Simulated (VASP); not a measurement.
# CoSi2 (Fm-3m) in VASP: vibrations by perturbation theory with PBE

Aim: the vibrations by perturbation theory of CoSi2 with PBE.

Everything below comes from runs of VASP 6.6.1. Logs are shortened: lines on timing, memory, paths and dates and some standing lists are left out, and cuts for length are marked.

### Step 1. The cell of the first run

It takes space group Fm-3m (No. 225, cubic). Conventional cell: a = 5.356 Å, b = 5.356 Å, c = 5.356 Å, α = 90.00°, β = 90.00°, γ = 90.00°. Within 3.1 Å of Co (site symmetry m-3m) lie 8 Si at 2.32 Å. Within 3.1 Å of Si (site symmetry -43m) lie 4 Co at 2.32 Å and 6 Si at 2.68 Å.

### Step 2. Vibrations by perturbation theory, PBE

Contents of INCAR:

```
  PREC = Accurate
  ENCUT = 520
  EDIFF = 1E-8
  ISMEAR = 1
  SIGMA = 0.2
  LREAL = False
  LASPH = True
  NELM = 80
  ALGO = Normal
  ISIF = 2
  LWAVE = False
  LCHARG = True
  GGA = PE
  NBANDS = 16
  IBRION = 8
  NSW = 1
```

Contents of KPOINTS:

```
Automatic mesh
0
Gamma
  9 9 9
```

Contents of POSCAR:

```
CoSi2
1.0
    0.0000000000      2.6780000000      2.6780000000
    2.6780000000      0.0000000000      2.6780000000
    2.6780000000      2.6780000000      0.0000000000
Co Si
1 2
Direct
    0.0000000000      0.0000000000      0.0000000000
    0.2500000000      0.2500000000      0.2500000000
    0.7500000000      0.7500000000      0.7500000000
```

Potentials or basis: VASP PAW PBE potentials, release 64 (Co, Si).

Launch:

```bash
$ cat potpaw_PBE.64/Co/POTCAR potpaw_PBE.64/Si/POTCAR > POTCAR
$ mpirun -np 1 vasp_std > vasp.out
```

OUTCAR:

```text
PREC = Accurate
   ENCUT = 520
   EDIFF = 1E-8
   ISMEAR = 1
   LREAL = False
   LASPH = True
   NELM = 80
   ISIF = 2
   GGA = PE
   IBRION = 8
   NSW = 1

 ion  position               nearest neighbor table
   1  0.000  0.000  0.000-   3 2.32   2 2.32   3 2.32   2 2.32   3 2.32   3 2.32   2 2.32   2 2.32

   2  0.250  0.250  0.250-   1 2.32   1 2.32   1 2.32   1 2.32   3 2.68   3 2.68   3 2.68   3 2.68
                             3 2.68   3 2.68
   3  0.750  0.750  0.750-   1 2.32   1 2.32   1 2.32   1 2.32   2 2.68   2 2.68   2 2.68   2 2.68
                             2 2.68   2 2.68

  LATTYP: Found a face centered cubic cell.
 ALAT       =     5.3560000000

  Lattice vectors:

 A1 = (   0.0000000000,   2.6780000000,   2.6780000000)
 A2 = (   2.6780000000,   0.0000000000,   2.6780000000)
 A3 = (   2.6780000000,   2.6780000000,   0.0000000000)

Analysis of symmetry for initial positions (statically):
=====================================================================
 Subroutine PRICEL returns:
 Original cell was already a primitive cell.

 Routine SETGRP: Setting up the symmetry group for a
 face centered cubic supercell.

 Subroutine GETGRP returns: Found 48 space group operations
 (whereof 48 operations were pure point group operations)
 out of a pool of 48 trial point group operations.

The static configuration has the point symmetry O_h .

Analysis of symmetry for dynamics (positions and initial velocities):
=====================================================================
 Subroutine PRICEL returns:
 Original cell was already a primitive cell.

 Routine SETGRP: Setting up the symmetry group for a
 face centered cubic supercell.

 Subroutine GETGRP returns: Found 48 space group operations
 (whereof 48 operations were pure point group operations)
 out of a pool of 48 trial point group operations.

The dynamic configuration has the point symmetry O_h .

 Subroutine INISYM returns: Found 48 space group operations
 (whereof 48 operations are pure point group operations),
 and found     1 'primitive' translations

----------------------------------------------------------------------------------------

                                     Primitive cell

  volume of cell :      38.4115

  direct lattice vectors                    reciprocal lattice vectors
     0.000000000  2.678000000  2.678000000    -0.186706497  0.186706497  0.186706497
     2.678000000  0.000000000  2.678000000     0.186706497 -0.186706497  0.186706497
     2.678000000  2.678000000  0.000000000     0.186706497  0.186706497 -0.186706497

  length of vectors
     3.787263920  3.787263920  3.787263920     0.323385140  0.323385140  0.323385140

  position of ions in fractional coordinates (direct lattice)
     0.000000000  0.000000000  0.000000000
     0.250000000  0.250000000  0.250000000
     0.750000000  0.750000000  0.750000000

  ion indices of the primitive-cell ions
   primitive index   ion index
                 1           1
                 2           2
                 3           3

----------------------------------------------------------------------------------------

 KPOINTS: Automatic mesh

Automatic generation of k-mesh.
 Grid dimensions read from file:
 generate k-points for:    9    9    9

 Generating k-lattice:

  Cartesian coordinates                     Fractional coordinates (reciprocal lattice)
[... 98 lines left out ...]
--------------------------------------- Ionic step        1  -------------------------------------------

 number of electron      16.9999995 magnetization

 Free energy of the ion-electron system (eV)
  ---------------------------------------------------
  ext. energy  EPLUGINS =         0.00000000
  ---------------------------------------------------
  free energy    TOTEN  =       -19.29029897 eV

  energy without entropy =      -19.28936347  energy(sigma->0) =      -19.28998714

 E-fermi :  10.0599     XC(G=0): -11.7461

 val. band max:       10.0415103993   @ k =  -0.2222   0.1111   0.0000
 cond. band min:      10.0870225608   @ k =   0.3333   0.1111   0.0000
 fundamental gap:      0.0455121615
 Fermi energy:        10.0598806263

 k-point     1 :       0.0000    0.0000    0.0000
  band No.  band energies     occupation
      1      -3.0317      2.00000
      2       6.0174      2.00000
      3       6.0174      2.00000
      4       6.0174      2.00000
      5       8.1891      2.00000
      6       8.1891      2.00000
[... 433 lines left out ...]
      3       3.7091      2.00000
      4       6.3989      2.00000
      5       6.3989      2.00000
      6       8.2432      2.00000
[... 8 lines left out ...]
     15      20.4870      0.00000
     16      22.6940      0.00000

 [... further k-points ...]

------------------------ aborting loop because EDIFF is reached ----------------------------------------

  FORCE on cell =-STRESS in cart. coord.  units (eV):
  Direction    XX          YY          ZZ          XY          YZ          ZX
  --------------------------------------------------------------------------------------
  -------------------------------------------------------------------------------------
  Total        0.0707435      0.0707435      0.0707435      0.0000000      0.0000000      0.0000000
  in kB        2.9507723      2.9507723      2.9507723      0.0000000      0.0000000      0.0000000
  external PRESSURE =       2.9507723 kB  Pullay stress =       0.0000000 kB

 VOLUME and BASIS-vectors are now :
 -----------------------------------------------------------------------------
  energy-cutoff  :      520.00
  volume of cell :       38.41
      direct lattice vectors                 reciprocal lattice vectors
     0.000000000  2.678000000  2.678000000    -0.186706497  0.186706497  0.186706497
     2.678000000  0.000000000  2.678000000     0.186706497 -0.186706497  0.186706497
     2.678000000  2.678000000  0.000000000     0.186706497  0.186706497 -0.186706497

 POSITION                                       TOTAL-FORCE (eV/Angst)
 -----------------------------------------------------------------------------------
      0.00000      0.00000      0.00000        -0.000000     -0.000000     -0.000000
      1.33900      1.33900      1.33900        -0.000000     -0.000000     -0.000000
      4.01700      4.01700      4.01700         0.000000      0.000000      0.000000
 -----------------------------------------------------------------------------------
    total drift:                               -0.000000     -0.000000      0.000000

  FREE ENERGIE OF THE ION-ELECTRON SYSTEM (eV)
  ---------------------------------------------------
  free  energy   TOTEN  =       -19.2902989714 eV

  energy  without entropy=      -19.2893634720  energy(sigma->0) =      -19.28998714

[... ionic steps 2 to 3 ...]

--------------------------------------- Ionic step        4  -------------------------------------------

------------------------ aborting loop because EDIFF is reached ----------------------------------------

[... ionic steps 5 to 6 ...]

--------------------------------------- Ionic step        7  -------------------------------------------

 Free energy of the ion-electron system (eV)
  ---------------------------------------------------
  ---------------------------------------------------
  free energy    TOTEN  =        -0.01829395 eV

  energy without entropy =       -0.01829395

------------------------ aborting loop because EDIFF is reached ----------------------------------------

 INTERNAL STRAIN TENSOR  FOR ION    2  DIRECTION 1   (eV/Angst):
 -----------------------------------------------------------------------------
     0.00414  0.00000  0.00000
     0.00000 -0.00017 -9.06177
     0.00000 -9.06177 -0.00017

 INTERNAL STRAIN TENSOR FOR ION    3 for displacements in x,y,z  (eV/Angst):
          X           Y           Z          XY          YZ          ZX
  --------------------------------------------------------------------------------
  x    -0.00000     0.00000     0.00000     0.00000     9.06177     0.00000
  y     0.00000     0.00000     0.00000     0.00000     0.00000     9.06177
  z     0.00000     0.00000     0.00000     9.06177     0.00000     0.00000

 SECOND DERIVATIVES (NOT SYMMETRIZED)
 ------------------------------------
               1X          1Y          1Z          2X          2Y          2Z          3X          3Y          3Z
  1X   -11.697424    0.000000    0.000000    5.848712    0.000000    0.000000    5.848712    0.000000    0.000000
  1Y     0.000000  -11.697424    0.000000    0.000000    5.848712    0.000000    0.000000    5.848712    0.000000
  1Z     0.000000    0.000000  -11.697424    0.000000    0.000000    5.848712    0.000000    0.000000    5.848712
  2X     5.863652    0.000000    0.000000   -8.661962    0.000000    0.000000    2.798309    0.000000    0.000000
  2Y     0.000000    5.863652    0.000000    0.000000   -8.661962    0.000000    0.000000    2.798309    0.000000
  2Z     0.000000    0.000000    5.863652    0.000000    0.000000   -8.661962    0.000000    0.000000    2.798309
  3X     5.863652    0.000000    0.000000    2.798309    0.000000    0.000000   -8.661962    0.000000    0.000000
  3Y     0.000000    5.863652    0.000000    0.000000    2.798309    0.000000    0.000000   -8.661962    0.000000
  3Z     0.000000    0.000000    5.863652    0.000000    0.000000    2.798309    0.000000    0.000000   -8.661962

 Eigenvectors and eigenvalues of the dynamical matrix
 ----------------------------------------------------

   1 f  =    9.986446 THz    62.746691 2PiTHz  333.111982 cm-1    41.300603 meV
             X         Y         Z           dx          dy          dz
      0.000000  0.000000  0.000000    -0.000000   -0.000000   -0.000000
      1.339000  1.339000  1.339000     0.503484   -0.111664    0.483771
      4.017000  4.017000  4.017000    -0.503484    0.111664   -0.483771
[... 43 lines left out ...]
   9 f/i=    0.006361 THz     0.039968 2PiTHz    0.212184 cm-1     0.026307 meV
             X         Y         Z           dx          dy          dz
      0.000000  0.000000  0.000000    -0.000292    0.015336   -0.715824
      1.339000  1.339000  1.339000    -0.000202    0.010573   -0.493526
      4.017000  4.017000  4.017000    -0.000202    0.010573   -0.493526

--------------------------------------------------------------------------------------------------------

 ELASTIC MODULI CONTR FROM IONIC RELAXATION (kBar)
 Direction    XX          YY          ZZ          XY          YZ          ZX
 --------------------------------------------------------------------------------
 XX          -0.0000      0.0000     -0.0000     -0.0000      0.0000      0.0000
 YY           0.0000     -0.0000     -0.0000     -0.0000     -0.0000     -0.0000
 ZZ          -0.0000     -0.0000     -0.0000     -0.0000      0.0000     -0.0000
 XY          -0.0000     -0.0000     -0.0000   -597.7365      0.0000     -0.0000
 YZ           0.0000     -0.0000      0.0000      0.0000   -597.7365     -0.0000
 ZX           0.0000     -0.0000     -0.0000     -0.0000     -0.0000   -597.7365
 --------------------------------------------------------------------------------
```

Wall time 6 min (1 thread of Intel Xeon 8259CL, shared host); peak memory 0.29 GiB.

What came out:

- Highest phonon frequency at Γ: 333 cm⁻¹

Phonon frequencies in cm⁻¹ (negative: imaginary):
| q point | frequencies |
| --- | --- |
| (0.000, 0.000, 0.000) | 0 0 0 333 333 333 333 333 333 |

Caveat: the run has no spin polarisation.
